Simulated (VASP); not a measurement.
# CmAs (Fm-3m) in VASP: notebook

Runs on CmAs. Level: PBE+U. Tasks: single point.

All numbers are computed with VASP 6.6.1; they aren't measurements. Logs are shortened: lines on timing, memory, paths and dates and some standing lists are left out, and cuts for length are marked.

## 1. The cell of the first run

It takes space group Fm-3m (No. 225, cubic). Conventional cell: a = 5.968 Å, b = 5.968 Å, c = 5.968 Å, α = 90.00°, β = 90.00°, γ = 90.00°. Within 3.9 Å of Cm (site symmetry m-3m) lie 6 As at 2.98 Å. Within 3.9 Å of As (site symmetry m-3m) lie 6 Cm at 2.98 Å.

## 2. Single point, PBE+U, collinear spin

The input, POSCAR:

```
CmAs
1.0
    0.0000000000      2.9839789859      2.9839789859
    2.9839789859      0.0000000000      2.9839789859
    2.9839789859      2.9839789859      0.0000000000
Cm As
1 1
Direct
    0.5000000000      0.5000000000      0.5000000000
    0.0000000000      0.0000000000      0.0000000000
```

The input, INCAR.step1:

```
PREC = Accurate
ENCUT = 520
EDIFF = 1E-6
ISMEAR = 0
SIGMA = 0.05
LREAL = False
LASPH = True
NELM = 150
ALGO = Normal
ISIF = 2
LWAVE = False
LCHARG = True
ISPIN = 2
MAGMOM = 7.53 0
LMAXMIX = 6
LDAU = True
LDAUTYPE = 2
LDAUL = 3 -1
LDAUU = 4 0
LDAUJ = 0 0
LDAUPRINT = 1
GGA = PE
NBANDS = 22
```

The input, KPOINTS.step1:

```
regular mesh
0
Gamma
  8 8 8
```

The input, INCAR.step2:

```
PREC = Accurate
ENCUT = 520
EDIFF = 1E-6
ISMEAR = -5
SIGMA = 0.05
LREAL = False
LASPH = True
NELM = 150
ALGO = Normal
ISIF = 2
LWAVE = False
LCHARG = False
ISPIN = 2
MAGMOM = 7.53 0
LORBIT = 10
LMAXMIX = 6
LDAU = True
LDAUTYPE = 2
LDAUL = 3 -1
LDAUU = 4 0
LDAUJ = 0 0
LDAUPRINT = 1
GGA = PE
NBANDS = 22
NEDOS = 1001
ICHARG = 11
```

The input, KPOINTS.step2:

```
regular mesh
0
Gamma
  12 12 12
```

Potentials or basis: VASP PAW PBE potentials, release 64 (Cm, As).

Launch:

```sh
cat potpaw_PBE.64/Cm/POTCAR potpaw_PBE.64/As/POTCAR > POTCAR
cp INCAR.step1 INCAR
cp KPOINTS.step1 KPOINTS
mpirun -np 1 vasp_std > vasp.out
cp INCAR.step2 INCAR
cp KPOINTS.step2 KPOINTS
mpirun -np 1 vasp_std > vasp.out
```

OUTCAR:

```text
PREC = Accurate
   ENCUT = 520
   EDIFF = 1E-6
   ISMEAR = -5
   LREAL = False
   LASPH = True
   NELM = 150
   ISIF = 2
   ISPIN = 2
   LORBIT = 10
   GGA = PE
   ICHARG = 11

 ion  position               nearest neighbor table
   1  0.500  0.500  0.500-   2 2.98   2 2.98   2 2.98   2 2.98   2 2.98   2 2.98
   2  0.000  0.000  0.000-   1 2.98   1 2.98   1 2.98   1 2.98   1 2.98   1 2.98

  LATTYP: Found a face centered cubic cell.
 ALAT       =     5.9679579718

  Lattice vectors:

 A1 = (   0.0000000000,   2.9839789859,   2.9839789859)
 A2 = (   2.9839789859,   0.0000000000,   2.9839789859)
 A3 = (   2.9839789859,   2.9839789859,   0.0000000000)

Analysis of symmetry for initial positions (statically):
=====================================================================
 Subroutine PRICEL returns:
 Original cell was already a primitive cell.

 Routine SETGRP: Setting up the symmetry group for a
 face centered cubic supercell.

 Subroutine GETGRP returns: Found 48 space group operations
 (whereof 48 operations were pure point group operations)
 out of a pool of 48 trial point group operations.

The static configuration has the point symmetry O_h .

Analysis of symmetry for dynamics (positions and initial velocities):
=====================================================================
 Subroutine PRICEL returns:
 Original cell was already a primitive cell.

 Routine SETGRP: Setting up the symmetry group for a
 face centered cubic supercell.

 Subroutine GETGRP returns: Found 48 space group operations
 (whereof 48 operations were pure point group operations)
 out of a pool of 48 trial point group operations.

The dynamic configuration has the point symmetry O_h .

Analysis of structural, dynamic, and magnetic symmetry:
=====================================================================
 Subroutine PRICEL returns:
 Original cell was already a primitive cell.

 Routine SETGRP: Setting up the symmetry group for a
 face centered cubic supercell.

 Subroutine GETGRP returns: Found 48 space group operations
 (whereof 48 operations were pure point group operations)
 out of a pool of 48 trial point group operations.

The overall configuration has the point symmetry O_h .

 Subroutine INISYM returns: Found 48 space group operations
 (whereof 48 operations are pure point group operations),
 and found     1 'primitive' translations

----------------------------------------------------------------------------------------

                                     Primitive cell

  volume of cell :      53.1395

  direct lattice vectors                    reciprocal lattice vectors
     0.000000000  2.983978986  2.983978986    -0.167561502  0.167561502  0.167561502
[... 116 lines left out ...]
   J (eV)           for each species LDAUJ =   0.0  0.0
   GGA     = PE    functional components
   LHFCALC =     F    Hartree Fock is set to
   AEXX    =    0.0000 exact exchange contribution
   IVDW    =     0    specifies the selected vdW correction
   LEPSILON=     F    determine dielectric tensor
   LRPA    =     F    only Hartree local field effects (RPA)
 spin polarized calculation
 Fermi weights with tetrahedron method with Bloechl corrections
  energy-cutoff  :      520.00
  volume of cell :       53.14
 maximum number of plane-waves:      1459

atom =   1  type =  1  l = 3

 onsite density matrix

spin component  1

  0.9890 -0.0000 -0.0003 -0.0000 -0.0000  0.0000 -0.0000
 -0.0000  0.9899  0.0000 -0.0000 -0.0000 -0.0000 -0.0000
 -0.0003  0.0000  0.9892  0.0000  0.0000 -0.0000  0.0000
 -0.0000 -0.0000  0.0000  0.9888 -0.0000 -0.0000  0.0000
 -0.0000 -0.0000  0.0000 -0.0000  0.9892 -0.0000  0.0003
  0.0000 -0.0000 -0.0000 -0.0000 -0.0000  0.9894  0.0000
 -0.0000 -0.0000  0.0000  0.0000  0.0003  0.0000  0.9890

spin component  2

  0.0131  0.0000  0.0055 -0.0000 -0.0000 -0.0000  0.0000
  0.0000  0.0006 -0.0000 -0.0000  0.0000  0.0000  0.0000
  0.0055 -0.0000  0.0103 -0.0000  0.0000 -0.0000 -0.0000
 -0.0000 -0.0000 -0.0000  0.0174  0.0000  0.0000  0.0000
 -0.0000  0.0000  0.0000  0.0000  0.0103  0.0000 -0.0055
 -0.0000  0.0000 -0.0000  0.0000  0.0000  0.0060 -0.0000
  0.0000  0.0000 -0.0000  0.0000 -0.0055 -0.0000  0.0131

 occupancies and eigenvectors

  o =  0.0006  v =  0.0000  0.0000  0.0000  0.0000  0.0000  0.0000  0.0000 -0.0000  1.0000  0.0000 -0.0000 -0.0000 -0.0000 -0.0000      0.0000  0.0000  0.0000  0.0000  0.0000  0.0000  0.0000  0.0000  0.0000  0.0000  0.0000  0.0000  0.0000  0.0000
  o =  0.0060  v =  0.0000  0.0000  0.0000  0.0000  0.0000  0.0000  0.0000 -0.0000  0.0000  0.0000 -0.0000  0.0000  1.0000  0.0000      0.0000  0.0000  0.0000  0.0000  0.0000  0.0000  0.0000  0.0000  0.0000  0.0000  0.0000  0.0000  0.0000  0.0000
  o =  0.0060  v =  0.0000  0.0000  0.0000  0.0000  0.0000  0.0000  0.0000  0.0002  0.0000 -0.0003 -0.0000  0.7906 -0.0000  0.6124      0.0000  0.0000  0.0000  0.0000  0.0000  0.0000  0.0000  0.0000  0.0000  0.0000  0.0000  0.0000  0.0000  0.0000
  o =  0.0060  v =  0.0000  0.0000  0.0000  0.0000  0.0000  0.0000  0.0000 -0.6124 -0.0000  0.7906  0.0000  0.0003 -0.0000  0.0002      0.0000  0.0000  0.0000  0.0000  0.0000  0.0000  0.0000  0.0000  0.0000  0.0000  0.0000  0.0000  0.0000  0.0000
  o =  0.0174  v =  0.0000  0.0000  0.0000  0.0000  0.0000  0.0000  0.0000 -0.0000 -0.0000 -0.0000 -0.0000 -0.6124  0.0000  0.7906      0.0000  0.0000  0.0000  0.0000  0.0000  0.0000  0.0000  0.0000  0.0000  0.0000  0.0000  0.0000  0.0000  0.0000
  o =  0.0174  v =  0.0000  0.0000  0.0000  0.0000  0.0000  0.0000  0.0000  0.7906  0.0000  0.6124 -0.0000 -0.0000 -0.0000  0.0000      0.0000  0.0000  0.0000  0.0000  0.0000  0.0000  0.0000  0.0000  0.0000  0.0000  0.0000  0.0000  0.0000  0.0000
  o =  0.0174  v =  0.0000  0.0000  0.0000  0.0000  0.0000  0.0000  0.0000 -0.0000 -0.0000  0.0000 -1.0000  0.0000 -0.0000 -0.0000      0.0000  0.0000  0.0000  0.0000  0.0000  0.0000  0.0000  0.0000  0.0000  0.0000  0.0000  0.0000  0.0000  0.0000
  o =  0.9888  v =  0.7680 -0.0000  0.5949  0.0000  0.1453  0.0000 -0.1875  0.0000  0.0000  0.0000  0.0000  0.0000  0.0000  0.0000      0.0000  0.0000  0.0000  0.0000  0.0000  0.0000  0.0000  0.0000  0.0000  0.0000  0.0000  0.0000  0.0000  0.0000
  o =  0.9888  v =  0.1875 -0.0000  0.1453 -0.0000 -0.5949 -0.0000  0.7680  0.0000  0.0000  0.0000  0.0000  0.0000  0.0000  0.0000      0.0000  0.0000  0.0000  0.0000  0.0000  0.0000  0.0000  0.0000  0.0000  0.0000  0.0000  0.0000  0.0000  0.0000
  o =  0.9888  v = -0.0000 -0.0000 -0.0000 -1.0000  0.0000 -0.0000 -0.0000  0.0000  0.0000  0.0000  0.0000  0.0000  0.0000  0.0000      0.0000  0.0000  0.0000  0.0000  0.0000  0.0000  0.0000  0.0000  0.0000  0.0000  0.0000  0.0000  0.0000  0.0000
  o =  0.9894  v = -0.0000  0.0000  0.0000 -0.0000 -0.0000  1.0000 -0.0000  0.0000  0.0000  0.0000  0.0000  0.0000  0.0000  0.0000      0.0000  0.0000  0.0000  0.0000  0.0000  0.0000  0.0000  0.0000  0.0000  0.0000  0.0000  0.0000  0.0000  0.0000
  o =  0.9894  v =  0.6124  0.0000 -0.7906 -0.0000  0.0009  0.0000  0.0007  0.0000  0.0000  0.0000  0.0000  0.0000  0.0000  0.0000      0.0000  0.0000  0.0000  0.0000  0.0000  0.0000  0.0000  0.0000  0.0000  0.0000  0.0000  0.0000  0.0000  0.0000
  o =  0.9894  v = -0.0007  0.0000  0.0009  0.0000  0.7906  0.0000  0.6124  0.0000  0.0000  0.0000  0.0000  0.0000  0.0000  0.0000      0.0000  0.0000  0.0000  0.0000  0.0000  0.0000  0.0000  0.0000  0.0000  0.0000  0.0000  0.0000  0.0000  0.0000
  o =  0.9899  v = -0.0000  1.0000  0.0000 -0.0000 -0.0000 -0.0000 -0.0000  0.0000  0.0000  0.0000  0.0000  0.0000  0.0000  0.0000      0.0000  0.0000  0.0000  0.0000  0.0000  0.0000  0.0000  0.0000  0.0000  0.0000  0.0000  0.0000  0.0000  0.0000

 number of electron      23.0000000 magnetization       6.9889064

 Free energy of the ion-electron system (eV)
  ---------------------------------------------------
  ext. energy  EPLUGINS =         0.00000000
  ---------------------------------------------------
  free energy    TOTEN  =       -24.63333801 eV

  energy without entropy =      -24.63333801  energy(sigma->0) =      -24.63333801

 E-fermi :   7.1534     XC(G=0): -10.3687

 val. band max:        6.9971737239   @ k =   0.1667   0.1667   0.0000
 cond. band min:       7.0232611868   @ k =   0.5000   0.5000   0.0000
 fundamental gap:      0.0260874629
 Fermi energy:         7.1533751409

 spin component 1

 k-point     1 :       0.0000    0.0000    0.0000
  band No.  band energies     occupation
      1     -44.9071      1.00000
      2     -14.5895      1.00000
      3     -14.5895      1.00000
      4     -14.5895      1.00000
      5      -3.8332      1.00000
      6       2.1878      1.00000
[... 1193 lines left out ...]
     21      15.7005      0.00000
     22      17.1392      0.00000

 [... further k-points ...]

------------------------ aborting loop because EDIFF is reached ----------------------------------------

  FORCE on cell =-STRESS in cart. coord.  units (eV):
  Direction    XX          YY          ZZ          XY          YZ          ZX
  --------------------------------------------------------------------------------------
  -------------------------------------------------------------------------------------
  Total        0.0268997      0.0268997      0.0268997     -0.0000000     -0.0000000      0.0000000
  in kB        0.8110379      0.8110379      0.8110379     -0.0000000     -0.0000000      0.0000000
  external PRESSURE =       0.8110379 kB  Pullay stress =       0.0000000 kB

 VOLUME and BASIS-vectors are now :
 -----------------------------------------------------------------------------
  energy-cutoff  :      520.00
  volume of cell :       53.14
      direct lattice vectors                 reciprocal lattice vectors
     0.000000000  2.983978986  2.983978986    -0.167561502  0.167561502  0.167561502
     2.983978986  0.000000000  2.983978986     0.167561502 -0.167561502  0.167561502
     2.983978986  2.983978986  0.000000000     0.167561502  0.167561502 -0.167561502

 POSITION                                       TOTAL-FORCE (eV/Angst)
 -----------------------------------------------------------------------------------
      2.98398      2.98398      2.98398         0.000000      0.000000      0.000000
      0.00000      0.00000      0.00000        -0.000000     -0.000000     -0.000000
 -----------------------------------------------------------------------------------
    total drift:                               -0.000000     -0.000000      0.000000

  FREE ENERGIE OF THE ION-ELECTRON SYSTEM (eV)
  ---------------------------------------------------
  free  energy   TOTEN  =       -24.6333380145 eV

  energy  without entropy=      -24.6333380145  energy(sigma->0) =      -24.63333801

 total charge

# of ion       s       p       d       f       tot
--------------------------------------------------
    1        2.154   6.251   0.712   6.979  16.096
    2        1.207   1.635   0.015   0.000   2.857
--------------------------------------------------
tot          3.362   7.886   0.727   6.979  18.953

 magnetization (x)

# of ion       s       p       d       f       tot
--------------------------------------------------
    1        0.021  -0.110   0.141   6.841   6.894
    2       -0.011  -0.106   0.005   0.000  -0.112
--------------------------------------------------
tot          0.010  -0.216   0.147   6.841   6.782
```

Run time: 69 s. Hardware: 1 thread of Intel Xeon 6975P-C (Granite Rapids), shared host; peak memory 0.3 GiB.

Results:

```yaml
Net_moment: 6.99 μB per cell
Site_moments: Cm +6.89; As -0.11 μB
Valence_electrons_inside_the_program's_atomic_spheres: Cm 16.10; As 2.86
```

Eigenvalues of the final occupation matrices:
| site | spin | trace | eigenvalues |
| --- | --- | --- | --- |
| site 1 f | 1 | 6.92 | 0.99 0.99 0.99 0.99 0.99 0.99 0.99 |
| site 1 f | 2 | 0.07 | 0.00 0.01 0.01 0.01 0.02 0.02 0.02 |

Caveat: the magnetic or orbital state may not be the lowest; spin-orbit coupling is left out, which moves the levels of the heavy elements; the U is typed as a test and isn't derived for this compound.

## 3. Single point, PBE+U, collinear spin

This run uses another cell than the first one, of 27.74 Å³/atom.

The input, INCAR:

```
PREC = Accurate ; ENCUT = 520
EDIFF = 1E-7 ; ISMEAR = 0
SIGMA = 0.05 ; LREAL = F
LASPH = T ; NELM = 150
ALGO = Normal ; ISIF = 2
LWAVE = F ; LCHARG = F
ISPIN = 2 ; MAGMOM = 7 0
LORBIT = 11 ; LMAXMIX = 6
LDAU = T ; LDAUTYPE = 2
LDAUL = 3 -1 ; LDAUU = 4 0
LDAUJ = 0 0 ; LDAUPRINT = 1
GGA = PE ; NBANDS = 22
```

The input, KPOINTS:

```
Automatic mesh
0
Gamma
  8 8 8
```

The input, POSCAR:

```
CmAs
1.0
    0.0000000000      3.0271692020      3.0271692020
    3.0271692020      0.0000000000      3.0271692020
    3.0271692020      3.0271692020      0.0000000000
Cm As
1 1
Direct
    0.5000000000      0.5000000000      0.5000000000
    0.0000000000      0.0000000000      0.0000000000
```

Potentials or basis: VASP PAW PBE potentials, release 64 (Cm, As).

Launch:

```sh
cat potpaw_PBE.64/Cm/POTCAR potpaw_PBE.64/As/POTCAR > POTCAR
mpirun -np 1 vasp_std > vasp.out
```

Run time: 43 s. Hardware: 1 thread of Intel Xeon 6975P-C (Granite Rapids), shared host; peak memory 0.25 GiB.

Results (log left out):

* Free energy: -24.6120 eV
* Pressure: -2.6 GPa
* Band gap on the k mesh: zero (filled and empty bands overlap)
* Net moment: 6.99 μB per cell
* Site moments: Cm +6.89; As -0.11 μB
* Valence electrons inside the program's atomic spheres: Cm 16.04; As 2.83

Levels at points of the mesh, in eV from the Fermi level:
Spin up:
```
           k point  band 13  band 14  band 15  band 16  band 17  band 18
(0.00, 0.00, 0.00)     0.75     0.75     0.75     1.07     1.07     1.07
(0.50, 0.00, 0.00)    -4.52    -2.14    -2.14     3.57     3.57     3.61
(0.50, 0.50, 0.00)    -2.22    -0.73    -0.29    -0.29     2.47     3.11
```
Spin down:
| k point | band 5 | band 6 | band 7 | band 8 | band 9 | band 10 | band 11 | band 12 |
| --- | --- | --- | --- | --- | --- | --- | --- | --- |
| (0.00, 0.00, 0.00) | -10.79 | -0.20 | -0.20 | -0.20 | 2.00 | 2.00 | 2.00 | 2.52 |
| (0.50, 0.00, 0.00) | -9.28 | -4.20 | -1.89 | -1.89 | 2.28 | 2.72 | 2.72 | 2.98 |
| (0.50, 0.50, 0.00) | -10.00 | -1.97 | -0.71 | -0.71 | 0.00 | 2.85 | 2.86 | 2.95 |

Eigenvalues of the final occupation matrices:
```tsv
site	spin	trace	eigenvalues
site 1 f	1	6.93	0.99 0.99 0.99 0.99 0.99 0.99 0.99
site 1 f	2	0.07	0.00 0.01 0.01 0.01 0.02 0.02 0.02
```

Caveat: the magnetic or orbital state may not be the lowest; spin-orbit coupling is left out, which moves the levels of the heavy elements; the U is typed as a test and isn't derived for this compound.

The gap in the log of VASP goes by the Fermi energy; the results here count the filled bands.